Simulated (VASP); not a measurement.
Here is a VASP 6.6.1 calculation.

File INCAR:

```
  PREC = Accurate
  ENCUT = 400
  EDIFF = 1E-6
  ISMEAR = 0
  SIGMA = 0.1
  LREAL = False
  LASPH = True
  NELM = 120
  ALGO = Normal
  ISIF = 2
  LWAVE = False
  LCHARG = True
  LDIPOL = True
  IDIPOL = 3
  DIPOL = 0.5 0.5 0.500
  GGA = PE
  IVDW = 12
  LELF = True
  LVHAR = True
  LVACPOTAV = True
  NBANDS = 19
  GGA_COMPAT = False
  NELMDL = -8
```

KPOINTS

```
Automatic mesh
0
Gamma
  6 6 1
```

Contents of POSCAR:

```
ZrS2
1.0
    3.5419409381      0.0000000000      0.0000000000
   -1.7709704690      3.0674108311      0.0000000000
    0.0000000000      0.0000000000     32.0000000000
Zr S
1 2
Direct
    0.0000000000      0.0000000000      0.5000000000
    0.3333333333      0.6666666667      0.5492232758
    0.3333333333      0.6666666667      0.4507767242
```

Potentials or basis: VASP PAW PBE potentials, release 64 (Zr_sv, S).

Command:

```bash
$ cat potpaw_PBE.64/Zr_sv/POTCAR potpaw_PBE.64/S/POTCAR > POTCAR
$ mpirun -np 1 vasp_std > vasp.out
```

(1) What does it give for the band gap on the k mesh?

(2) Predict the largest force.

(3) What does it give for the dispersion energy per atom?

Results:

(1) 1.08 eV (least direct gap 1.24 eV).

(2) 0.004 eV/Å.

(3) -0.254 eV.

Run time: the PBE+D3(BJ) single point behind this (3 atoms in its input) took 58 s of wall time on one MPI rank of Intel Xeon 8259CL. The host was shared, so the time is rough.
